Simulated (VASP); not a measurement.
Input of a VASP 6.6.1 run:

INCAR

```
SYSTEM = Ga16Sb15
  PREC = Accurate
  ENCUT = 400
  EDIFF = 1E-6
  ISMEAR = -1
  SIGMA = 0.01
  LREAL = Auto
  LASPH = .TRUE.
  NELM = 200
  ALGO = Normal
  ISIF = 2
  LWAVE = .FALSE.
  LCHARG = .TRUE.
  ISPIN = 2
  MAGMOM = 0.03 0.03 0.03 0.03 0.03 0.03 0.03 0.03 0.03 0.03 0.03 0.03 0.03 0.03 0.03 0.03 0.02 0.02 0.02 0.02 0.02 0.02 0.02 0.02 0.02 0.02 0.02 0.02 0.02 0.02 0.02
  LORBIT = 11
  NUPDOWN = 1.0
  GGA = PE
  LELF = .TRUE.
  LVHAR = .TRUE.
  NBANDS = 166
  GGA_COMPAT = .FALSE.
```

Contents of KPOINTS:

```
Automatic mesh
0
G
  1 1 1
  0 0 0
```

File POSCAR:

```
Ga16Sb15
1.0
   -6.1326088200      6.1326088200     -6.1326088200
    6.1326088200      6.1326088200      6.1326088200
    6.1326088200     -6.1326088200     -6.1326088200
Ga Sb
16 15
Direct
    0.0027230547      0.0001938329      0.0547048002
    0.0023374167      0.2472012163      0.7509859895
    0.0022757931      0.5011039413      0.4970679374
    0.0030468823      0.8053606706      0.2501718075
    0.2464159554      0.0034040008      0.7478455344
    0.1930948973      0.1974183767      0.4473934331
    0.2463801714      0.4980007969      0.2533331450
    0.2548328981      0.7571451129      0.0069795229
    0.4963449225      0.0024503870      0.4960042677
    0.4962449179      0.2462436310      0.2522087001
    0.5073661545      0.5076182642      0.0015353548
    0.5072993698      0.7516612443      0.7572690328
    0.8066783296      0.0074736486      0.2571455595
    0.7571619951      0.2538318829      0.0082962406
    0.7491307835      0.5042992658      0.7541755500
    0.7572048991      0.7584561674      0.5035417990
    0.4843906619      0.2479055306      0.4977004868
    0.0017720001      0.2411869640      0.0076449227
    0.0018452878      0.5018097387      0.7516769176
    0.0018451565      0.7577621465      0.4909538009
    0.2421391142      0.0010681843      0.0043573521
    0.2488403167      0.2507052750      0.7405264582
    0.2486863144      0.4904967537      0.5005148340
    0.2422391487      0.7545380903      0.2509319740
    0.5016030624      0.0022901449      0.7519630318
    0.5015414592      0.5022408982      0.2520315295
    0.5187465441      0.7646326231      0.0143543586
    0.7550723567      0.0039445563      0.4946981715
    0.7549929663      0.2449475066      0.2537361487
    0.7618536474      0.5149191245      0.0107747723
    0.7617262685      0.7607820690      0.7645089513
```

Potentials or basis: VASP PAW PBE potentials, release 64 (Ga_d, Sb).

Launch:

```sh
$ cat potpaw_PBE.64/Ga_d/POTCAR potpaw_PBE.64/Sb/POTCAR > POTCAR
$ mpirun -np 1 vasp_gam > vasp.out
```

Predict the largest force.

0.027 eV/Å.

What does it give for the pressure?

0.7 GPa.

Forces on the atoms (eV/Å):
```
Ga  -0.007 -0.013  0.003
Ga   0.003 -0.005 -0.002
Ga   0.002  0.000  0.004
Ga  -0.005 -0.009  0.012
Ga   0.005 -0.010  0.000
Ga   0.006 -0.010  0.007
Ga   0.002 -0.001  0.008
Ga  -0.001  0.002 -0.004
Ga  -0.007 -0.001 -0.005
Ga  -0.006  0.004  0.000
Ga  -0.003 -0.003  0.002
Ga  -0.003 -0.005  0.003
Ga  -0.010 -0.001 -0.005
Ga   0.002 -0.001  0.002
Ga  -0.005 -0.009  0.008
Ga   0.004 -0.002 -0.001
Sb   0.015  0.003  0.003
Sb  -0.012  0.003 -0.006
Sb   0.001  0.006  0.001
Sb  -0.003  0.002 -0.002
Sb   0.007 -0.012 -0.001
Sb  -0.007  0.008  0.011
Sb  -0.010 -0.001 -0.013
Sb  -0.002 -0.004  0.008
Sb  -0.002  0.006  0.000
Sb   0.000  0.004 -0.003
Sb   0.015  0.014 -0.006
Sb  -0.003  0.006  0.007
Sb   0.000 -0.002  0.003
Sb   0.008  0.014 -0.019
Sb   0.015  0.017 -0.014
```

Caveat: the k points lie up to 0.72 Å⁻¹ apart; the total moment is fixed, so each spin has its own Fermi level and the state may be an excited one.

Run time: the PBE single point behind this (31 atoms in its input) took 12 min of wall time on one MPI rank of virtual AMD Turin. The host was shared with other jobs, which can slow a run.
